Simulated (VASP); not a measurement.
Input of a VASP 6.6.1 run:

Contents of INCAR:

```
  PREC = Accurate
  ENCUT = 600
  EDIFF = 1E-6
  ISMEAR = 0
  SIGMA = 0.02
  LREAL = F
  LASPH = T
  NELM = 120
  ALGO = Normal
  ISIF = 2
  LWAVE = F
  LCHARG = F
  GGA = PS
  NBANDS = 60
  GGA_COMPAT = F
```

File KPOINTS:

```
Automatic mesh
0
Gamma
  4 4 4
```

POSCAR

```
ZrO2
1.0
    5.1276004348      0.0000000000     -0.0256538522
    0.0000000000      5.2115399276      0.0000000000
   -0.8574774598      0.0000000000      5.2256132929
Zr O
4 8
Direct
    0.2771579567      0.0432674765      0.2094791692
    0.7228420433      0.5432674765      0.2905208308
    0.7228420433      0.9567325235      0.7905208308
    0.2771579567      0.4567325235      0.7094791692
    0.0700586980      0.3366068996      0.3412274295
    0.9299413020      0.8366068996      0.1587725705
    0.9299413020      0.6633931004      0.6587725705
    0.0700586980      0.1633931004      0.8412274295
    0.4486334948      0.7577338517      0.4795370248
    0.5513665052      0.2577338517      0.0204629752
    0.5513665052      0.2422661483      0.5204629752
    0.4486334948      0.7422661483      0.9795370248
```

Potentials or basis: VASP PAW PBE potentials, release 64 (Zr_sv, O).

The run is started by

```console
$ cat potpaw_PBE.64/Zr_sv/POTCAR potpaw_PBE.64/O/POTCAR > POTCAR
$ mpirun -np 1 vasp_std > vasp.out
```

**Question.** Predict the largest force.

**Answer.** 0.030 eV/Å.

**Question.** What does it give for the band gap on the k mesh?

**Answer.** 3.59 eV (least direct gap 3.67 eV).

**Question.** Estimate the pressure.

**Answer.** 0.3 GPa.

Forces on the atoms (eV/Å):
```
Zr   0.025 -0.017  0.005
Zr  -0.025 -0.017 -0.005
Zr  -0.025  0.017 -0.005
Zr   0.025  0.017  0.005
O    0.001  0.002 -0.003
O   -0.001  0.002  0.003
O   -0.001 -0.002  0.003
O    0.001 -0.002 -0.003
O   -0.010 -0.002  0.009
O    0.010 -0.002 -0.009
O    0.010  0.002 -0.009
O   -0.010  0.002  0.009
```

Caveat: the PAW data sets were made with another functional, which shifts forces and pressure a little.

**Measured values to compare with.**

From “The Role of Oxygen Vacancies in Phase Transition and the Optical Absorption Properties within Nanocrystalline ZrO2”, 2024, pmc:11173411, for a bulk crystal of ZrO2: band gap 5.83 eV (direct).

Against the measured direct gap of ZrO2, 5.83 eV (direct; quoted in “The Role of Oxygen Vacancies in Phase Transition and the Optical Absorption Properties within Nanocrystalline ZrO2”, 2024, pmc:11173411), the calculated 3.67 eV is off by -2.16 eV. Spin-orbit coupling on Zr is left out. The value is that of PBEsol on a finite k mesh, which can miss the band edges, without temperature or zero-point motion. Semilocal functionals fall short of measured gaps as a rule.

Cost: the PBEsol single point behind this (12 atoms in its input) took 5.8 min (wall time) on one MPI rank of AMD EPYC 7R43 (Zen 3). The host was shared with other jobs.
